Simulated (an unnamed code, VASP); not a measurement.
# MnSe in VASP and in the unnamed code

File INCAR:

```
  PREC = Accurate
  ENCUT = 500
  EDIFF = 1E-6
  ISMEAR = 0
  SIGMA = 0.05
  LREAL = False
  LASPH = True
  NELM = 200
  ALGO = Normal
  ISIF = 2
  LWAVE = False
  LCHARG = True
  ISPIN = 2
  MAGMOM = 5 0
  LORBIT = 11
  LMAXMIX = 4
  LDAU = True
  LDAUTYPE = 2
  LDAUL = 2 -1
  LDAUU = 1 0
  LDAUJ = 0 0
  LDAUPRINT = 1
  LELF = True
  LVHAR = True
  NBANDS = 20
  GGA_COMPAT = False
```

KPOINTS

```
Automatic mesh
0
Gamma
  6 6 6
```

Contents of POSCAR:

```
MnSe
1.0
    3.3674493900      0.0000000000      0.0000000000
    0.0000000000      3.3674493900      0.0000000000
    0.0000000000      0.0000000000      3.3674493900
Mn Se
1 1
Direct
    0.0000000000      0.0000000000      0.0000000000
    0.5000000000      0.5000000000      0.5000000000
```

Input for the unnamed code:

```yaml
crystal:
  lattice:
    - [3.36744939, 0.0, 0.0]
    - [0.0, 3.36744939, 0.0]
    - [0.0, 0.0, 3.36744939]
  atoms:
    - { symbol: Mn, position: [0.0, 0.0, 0.0], spin: 5.0 }
    - { symbol: Se, position: [0.5, 0.5, 0.5] }
basis:
  ecutwfc: 420
  ecutrho_ratio: 4
kpoints:
  mp_grid: { grid: [6, 6, 6] }
hamiltonian:
  xc: lda
  hubbard: { sites: [{ site: 0, l: d, u_eff: 1.0 }] }
scf:
  occupations: { method: gaussian, width: 0.05 }
output:
  forces: true
  stress: true
  eigenvalues: true
  populations: true
  hubbard: { sites: [{ site: 0, l: d }] }
magnetization:
  spin_polarized: true
```

Alike in both runs: task single point; functional LDA; k mesh 6 × 6 × 6; occupations gaussian, width 0.05 eV; collinear spin; Hubbard terms Mn d U = 1.0 eV.

|  | VASP | unnamed code |
| --- | --- | --- |
| version | VASP 6.6.1 | unnamed code |
| potentials or method | VASP PAW LDA potentials, release 64 (Mn_pv, Se) | scalar-relativistic, plane waves, PAW |
| plane-wave cutoff (eV) | 500 | 420 |
| valence electrons in the cell | 19 | 31 |

```tsv
	VASP	unnamed code	unnamed code less VASP
gap on the k mesh at the Fermi level (eV)	none	none	-
pressure (GPa)	-9.7	-8.6	+1.04
net moment per atom (μB)	2.13	2.18	+0.045
size of the moment on the site where the two differ most (μB)	4.08	4.21	+0.135
```

LDA's correlation is that of Perdew and Zunger in VASP and of Perdew and Wang (1992) in the unnamed code. Site moments also hang on the region over which each program counts them. The programs project onto different local orbitals, so the same U acts differently, and such runs can settle in different states. A gap of «none» marks a metal or a gap that the smearing closes. VASP's potentials hold 19 valence electrons a cell and the unnamed code's 31, so a difference there can come from the potentials and not from the codes. The unnamed code's warnings: filled band counts differ across k points.

Run times:

|  | VASP | unnamed code |
| --- | --- | --- |
| wall time | not given | 0.96 s |
| run on | 1 core | 2 threads |
| processor | AMD EPYC (Zen 3) | AMD EPYC 9R45 (Zen 5) |
| launch command | `mpirun -np 1 vasp_std > vasp.out` | `dft run input.yaml --threads 2 --pin off --max-ram 3072MiB --backend cpu --events-out ev --progress --plain --runs-dir out` |

Each run was timed once on a host shared with other jobs, which can slow it. A run may also have computed things that aren't shown. The unnamed code was a development build.
